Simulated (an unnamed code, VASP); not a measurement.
## ZnCdO in VASP and in the unnamed code

```
Zn Cd O
1.0
     3.16063    0.00000    0.00000
     0.00000    5.59812    0.00000
     0.00000    0.00000    5.43996
Zn Cd O
2 2 2
Direct
  0.50000 0.60078 0.89482
  0.00000 0.39922 0.39482
  0.00000 0.03570 0.84575
  0.50000 0.96430 0.34575
  0.00000 0.43775 0.75954
  0.50000 0.56225 0.25954
```

Change from the starting cell: the structure that the rattled cell fell into.

Alike in both runs: functional PBE; k mesh 12 × 8 × 8; occupations gaussian, width 0.1 eV; no spin polarisation.

The unnamed code relaxed the structure, and its values are those at the end. VASP's run is a single point on that final structure, the one shown.

|  | VASP | unnamed code |
| --- | --- | --- |
| version | VASP 6.6.1 | unnamed code |
| potentials or method | VASP PAW PBE potentials, release 64 (Zn, Cd, O), cutoff 520 eV | scalar-relativistic, plane waves, PAW |
| valence electrons in the cell | 60 | 76 |

The unnamed code gave:

| Item | Value |
| --- | --- |
| gap on the k mesh at the Fermi level (eV) | none |
| pressure (GPa) | 0.0 |
| rms of the force components (eV/Å) | 0.001 |

Problem. What did VASP give for the same quantities?

Solution. gap on the k mesh at the Fermi level (eV): none; pressure (GPa): 0.7; rms of the force components (eV/Å): 0.023.

A gap of «none» marks a metal or a gap that the smearing closes. The functional is the same, so the differences come from potentials, cutoffs and numerics. VASP's potentials hold 60 valence electrons a cell and the unnamed code's 76, so a difference there can come from the potentials and not from the codes.

Run times:

- unnamed code: 6.0 min of wall time on 1 thread of an Intel Xeon at 2.7 GHz, started by `dft run input.yaml --threads 1 --pin off --max-ram 2560MiB --backend cpu --events-out ev --progress --plain --runs-dir out`.

Each time is that of a single run on a shared host, so it is rough. The unnamed code's time covers its whole relaxation, of 6 steps. The unnamed code was a development build.
